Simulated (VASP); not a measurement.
BiB2Sb:

```xyz
4
Lattice="1.8967 1.0950 6.2018 -1.8967 1.0950 6.2018 0.0000 -2.1901 6.2018" Properties=species:S:1:pos:R:3 pbc="T T T"
Sb    0.0000    0.0000    0.0062
Bi    0.0000    0.0000    9.2973
B     0.0000    0.0000   11.6862
B     0.0000    0.0000    2.2670
```

Base run:

```yaml
Program: VASP 6.6.1
Functional: PBE
Potentials_or_basis: VASP PAW PBE potentials, release 64 (Sb, Bi_d, B)
Cutoff: 500 eV
k_mesh: 6 × 6 × 6
Occupations: gaussian, width 0.01 eV
Spin: no spin polarisation
```

Its results: band gap on the k mesh 0.58 eV (least direct gap 0.87 eV); pressure 1.5 GPa; largest force 0.046 eV/Å.

The run is repeated on the same cell with these changes: functional from PBE to r2SCAN; cutoff from 500 eV to 550 eV; k mesh from 6 × 6 × 6 to 4 × 4 × 4. What comes out?

Band gap on the k mesh 0.70 eV (least direct gap 1.01 eV); pressure 0.1 GPa; largest force 0.034 eV/Å.

Several settings changed at once.

Caveats: some runs use coarse meshes; spin-orbit coupling is left out, which moves the levels of the heavy elements; the PAW data sets were made with another functional, which shifts forces and pressure a little (at least some runs).

A k mesh can miss the band edges.

Wall time of the runs with 4 atoms in the input: PBE single point, 72 s on one MPI rank of Intel Xeon 8481C; r2SCAN single point, 3.6 min on one MPI rank of Intel Xeon (Emerald Rapids). Launch command: `mpirun -np 1 vasp_std > vasp.out`. Each time covers all that its run computed. The hosts were shared with other jobs, which can slow a run.
